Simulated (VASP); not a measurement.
Here is a VASP 6.6.1 calculation.

File INCAR:

```
SYSTEM = ZnO
PREC = Accurate ; ENCUT = 1340
EDIFF = 1E-6 ; ISMEAR = 0
SIGMA = 0.05 ; LREAL = .False.
LASPH = .True. ; NELM = 120
ALGO = Normal ; ISIF = 2
LWAVE = .False. ; LCHARG = .False.
GGA = PS ; NBANDS = 26
GGA_COMPAT = .False.
```

Contents of KPOINTS:

```
regular mesh
0
Gamma
  9 9 6
  0 0 0
```

Contents of POSCAR:

```
ZnO
1.0
    3.3219642457      0.0000000000      0.0000000000
   -1.6609821228      2.8769054272      0.0000000000
    0.0000000000      0.0000000000      4.9334491013
Zn O
2 2
Direct
    0.3333333333      0.6666666667      0.0015754469
    0.6666666667      0.3333333333      0.5015754469
    0.3333333333      0.6666666667      0.3503636909
    0.6666666667      0.3333333333      0.8503636909
```

Potentials or basis: VASP PAW PBE potentials, release 64 (Zn, O_h).

Run with:

```bash
$ cat potpaw_PBE.64/Zn/POTCAR potpaw_PBE.64/O_h/POTCAR > POTCAR
$ mpirun -np 1 vasp_std > vasp.out
```

Task: Predict the largest force.

Result: 3.893 eV/Å.

Task: Estimate the band gap on the k mesh.

Result: 0.75 eV.

Task: Predict the pressure.

Result: 10.5 GPa.

Stress tensor (GPa, compression positive):
```
-7.66  0.00  0.00
 0.00 -7.66  0.00
 0.00  0.00 46.91
```

Caveat: the stress differs along the axes, from -8 to 47 GPa; semilocal functionals underestimate gaps, and a narrow one can read as zero; the PAW data sets were made with another functional, which shifts forces and pressure a little.

Cost: the PBEsol single point behind this (4 atoms in its input) needed 3 min of wall time on one MPI rank of Intel Xeon Platinum 8259CL (Skylake/Cascade Lake). The host was shared, so the time is rough.
